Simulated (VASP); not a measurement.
Set up this calculation in VASP 6.6.1, as the native input.

```
Task                   : single point
Functional             : PBE
Potentials or basis    : VASP PAW PBE potentials, release 64 (Tb)
Cutoff                 : 690 eV
k mesh                 : 9 × 9 × 9
Occupations            : fermi-dirac, width 0.05 eV
Spin                   : collinear spin, ferromagnetic start
Starting moments       : [6.0] μB
Dipole correction      : no
Second try             : not_converged
Further INCAR settings : ALGO = All; EDIFF = 1e-06; NBANDS = 20
```

The structure of Tb lies in POSCAR:

```
Tb
1.0
    0.0000000000      2.5693887180      2.5693887180
    2.5693887180      0.0000000000      2.5693887180
    2.5693887180      2.5693887180      0.0000000000
Tb
1
Direct
    0.0000000000      0.0000000000      0.0000000000
```

This isn't the form of Tb at room conditions, which is hcp.

One way to write it, as run:

INCAR

```
SYSTEM = Tb
PREC     = Accurate       ! precision mode
ENCUT    = 690            ! plane-wave cutoff, eV
EDIFF    = 1E-6           ! SCF threshold, eV
ISMEAR   = -1             ! smearing method
SIGMA    = 0.05           ! smearing width, eV
LREAL    = .False.        ! projectors in reciprocal space
LASPH    = .True.         ! aspherical terms in the spheres
NELM     = 300            ! most SCF steps
ALGO     = All            ! electronic algorithm
ISIF     = 2              ! what is computed and relaxed
LWAVE    = .False.        ! write WAVECAR
LCHARG   = .False.        ! write CHGCAR
ISPIN    = 2              ! spin polarisation
MAGMOM   = 6              ! initial moments
LORBIT   = 11             ! projections on sites
LMAXMIX  = 6              ! l up to which the mixer works
GGA      = PE             ! functional
NBANDS   = 20             ! bands
GGA_COMPAT= .False.      
ISEARCH  = 1            
KPAR     = 4
```

KPOINTS

```
regular mesh
0
Gamma
  9 9 9
  0 0 0
```

Potentials or basis: VASP PAW PBE potentials, release 64 (Tb).

The run is started by

```bash
$ cat potpaw_PBE.64/Tb/POTCAR > POTCAR
$ mpirun -np 4 vasp_std > vasp.out
```

It gave:

```yaml
Pressure: -1.4 GPa
Net_moment: 5.88 μB per cell
Site_moments: Tb +5.68 μB
Valence_electrons_inside_the_program's_atomic_spheres: Tb 16.30
```

Caveat: the magnetic or orbital state may not be the lowest.

It took 96 s on 4 MPI ranks on Intel(R) Xeon(R) Platinum 8275CL CPU @ 3.00GHz (Skylake/Cascade Lake), with other jobs on the host, peak memory 0.29 GiB a rank.
